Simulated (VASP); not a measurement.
Runs of VASP 6.6.1 on Mg5Sn. The structure is hexagonal, space group P-6m2 (No. 187). The conventional cell has a = 3.249 Å, b = 3.249 Å, c = 15.489 Å, α = 90.00°, β = 90.00°, γ = 120.00°. Within 4.2 Å of Mg (site symmetry 3m) lie 3 Sn at 3.16 Å and 9 Mg at 3.23 to 3.25 Å. Mg (site symmetry 3m) has 12 Mg at 3.18 to 3.25 Å within 4.2 Å. Within 4.2 Å of Mg (site symmetry -6m2) lie 12 Mg at 3.18 to 3.25 Å. Within 4.2 Å of Sn (site symmetry -6m2) lie 6 Mg at 3.16 Å and 6 Sn at 3.25 Å. 

```csv
k mesh,gap on the mesh (eV),pressure (GPa),largest force (eV/Å)
10 × 10 × 2,none,-0.7,0.12
5 × 5 × 1,-,-0.2,0.03
3 × 3 × 1,none,-0.7,0.76
8 × 8 × 2,none,(a),0.11
6 × 6 × 2,none,-0.8,0.37
```

Alike in all rows: task single point; level PBEsol; potentials or basis VASP PAW PBE potentials, release 64 (Mg, Sn_d); no spin polarisation; cell as given; cutoff (eV) 600; smearing methfessel-paxton 0.15 eV.

Question: Estimate the missing entries.

Answer: (a) -0.9.

Caveats: some runs use coarse meshes; the PAW data sets were made with another functional, which shifts forces and pressure a little; spin-orbit coupling is left out, which moves the levels of the heavy elements.

A k mesh can miss the band edges, and the runs leave out spin-orbit coupling on Sn.

A gap of «none» marks levels without a gap at the run's occupations.

Timing: 5 timed runs behind this (PBEsol single point; inputs of 6 atoms) needed 65 s to 3.8 min of wall time each (median 2.1 min), on one MPI rank of Intel Xeon 8259CL. Launch command: `mpirun -np 1 vasp_std > vasp.out`. The hosts were shared with other jobs, which can slow a run.
